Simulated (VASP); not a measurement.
Here is a VASP 6.6.1 calculation.

The input INCAR:

```
SYSTEM = NaCl
PREC = Accurate
ENCUT = 500
EDIFF = 1E-7
ISMEAR = 0
SIGMA = 0.02
LREAL = .FALSE.
LASPH = .TRUE.
NELM = 120
ALGO = Normal
ISIF = 3
LWAVE = .FALSE.
LCHARG = .FALSE.
IBRION = 2
NSW = 70
EDIFFG = -0.004
PSTRESS = 180.0
GGA_COMPAT = .FALSE.
NELMIN = 4
```

The input KPOINTS:

```
Automatic mesh
0
G
  12 12 12
  0 0 0
```

File POSCAR:

```
NaCl
1.0
    0.0000000000      2.4841686400      2.4841686400
    2.4841686400      0.0000000000      2.4841686400
    2.4841686400      2.4841686400      0.0000000000
Na Cl
1 1
Direct
    0.0000000000      0.0000000000      0.0000000000
    0.5000000000      0.5000000000      0.5000000000
```

Potentials or basis: VASP PAW LDA potentials, release 64 (Na_pv, Cl).

The run is started by

```sh
$ cat potpaw_LDA.64/Na_pv/POTCAR potpaw_LDA.64/Cl/POTCAR > POTCAR
$ mpirun -np 1 vasp_std > vasp.out
```

(1) What does it give for the space group after relaxing (to 0.1 Å)?

(2) Predict the relaxed cell.

(3) What does it give for the relaxed volume?

(4) Predict the band gap on the k mesh.

## Answers

(1) Fm-3m (No. 225).

(2) a = 3.514 Å, b = 3.514 Å, c = 3.514 Å, α = 60.00°, β = 60.00°, γ = 60.00°.

(3) 15.35 Å³/atom.

(4) 6.63 eV.

Caveat: the cell is relaxed towards a set pressure, so the run minimises the enthalpy, not the energy.

Time and hardware: the LDA cell relaxation behind this (2 atoms in its input) took 46 s (wall time) on one MPI rank of Intel Xeon (Emerald Rapids). The host was shared with other jobs.
